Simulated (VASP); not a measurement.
Set up this calculation in VASP 6.6.1, as the native input.

```
Task                   : single point
Functional             : PBE
Potentials or basis    : VASP PAW PBE potentials, release 64 (Ti_sv, Se)
Cutoff                 : 400 eV
k mesh                 : 6 × 6 × 1
Occupations            : fermi-dirac, width 0.02 eV
Spin                   : collinear spin, zero start
Starting moments       : [0.0, 0.0, 0.0] μB
Dipole correction      : yes
Further INCAR settings : ALGO = Normal; EDIFF = 1e-06; NBANDS = 23; NELMDL = -8
```

The structure of TiSe2 lies in POSCAR:

```
TiSe2
1.0
    3.5564984822      0.0000000000      0.0000000000
   -1.7782492411      3.0800180341      0.0000000000
    0.0000000000      0.0000000000     30.4902849928
Ti Se
1 2
Direct
    0.0000000000      0.0000000000      0.2951759881
    0.3333333333      0.6666666667      0.3450125327
    0.6666666667      0.3333333333      0.2453394435
```

These files were run (other wordings do the same):

INCAR

```
  PREC = Accurate
  ENCUT = 400
  EDIFF = 1E-6
  ISMEAR = -1
  SIGMA = 0.02
  LREAL = False
  LASPH = True
  NELM = 200
  ALGO = Normal
  ISIF = 2
  LWAVE = False
  LCHARG = False
  ISPIN = 2
  MAGMOM = 0 0 0
  LORBIT = 11
  LMAXMIX = 4
  LDIPOL = True
  IDIPOL = 3
  DIPOL = 0.5 0.5 0.295
  GGA = PE
  NBANDS = 23
  GGA_COMPAT = False
  NELMDL = -8
```

KPOINTS

```
Automatic mesh
0
Gamma
  6 6 1
```

Potentials or basis: VASP PAW PBE potentials, release 64 (Ti_sv, Se).

The run is started by

```console
$ cat potpaw_PBE.64/Ti_sv/POTCAR potpaw_PBE.64/Se/POTCAR > POTCAR
$ mpirun -np 1 vasp_std > vasp.out
```

Results of the run:

| Quantity | Value |
| --- | --- |
| Largest force | 0.293 eV/Å |
| Band gap on the k mesh | zero (filled and empty bands overlap) |
| Net moment | 0.00 μB per cell |
| Valence electrons inside the program's atomic spheres | Ti 10.16; Se 3.87 |

It took 2.6 min on 1 thread of Intel Xeon 8481C, on a shared host, peak memory 0.44 GiB.
